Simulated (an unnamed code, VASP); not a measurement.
# BN: VASP beside the unnamed code

```xyz
2
Lattice="0.0000 3.3395 2.1688 1.2538 0.0000 2.1688 1.2538 3.3395 0.0000" Properties=species:S:1:pos:R:3 pbc="T T T"
B     1.2538    3.3395    0.0005
N     1.2538    3.3395    2.8915
```

Alike in both runs: task single point; functional PBE; dispersion D3(BJ); k mesh 12 × 12 × 12; occupations gaussian, width 0.01 eV; no spin polarisation.

|  | VASP | unnamed code |
| --- | --- | --- |
| version | VASP 6.6.1 | unnamed code |
| potentials or method | VASP PAW PBE potentials, release 64 (B, N) | scalar-relativistic, plane waves, PAW |
| plane-wave cutoff (eV) | 600 | 420 |
| valence electrons in the cell | 8 | 8 |

|  | VASP | unnamed code | unnamed code less VASP |
| --- | --- | --- | --- |
| gap on the k mesh at the Fermi level (eV) | 3.65 | 3.66 | +0.008 |
| least direct gap on the mesh (eV) | 4.53 | 4.53 | +0.003 |
| pressure (GPa) | -0.1 | 0.0 | +0.09 |
| traceless stress, the component that is largest in VASP (GPa) | -0.16 | -0.02 | +0.146 |

Cost of the runs:

|  | VASP | unnamed code |
| --- | --- | --- |
| wall time | not given | 2.5 s |
| run on | 1 core | 4 threads |
| processor | Intel Xeon 8259CL | Intel Xeon Platinum 8375C (Ice Lake) |
| launch command | `mpirun -np 1 vasp_std > vasp.out` | `dft run input.yaml --threads 4 --pin off --max-ram 10240MiB --backend cpu --events-out ev --progress --plain --runs-dir out` |

Each time is that of a single run on a shared host, so it is rough. A run may also have computed things that aren't shown. The unnamed code was a development build.
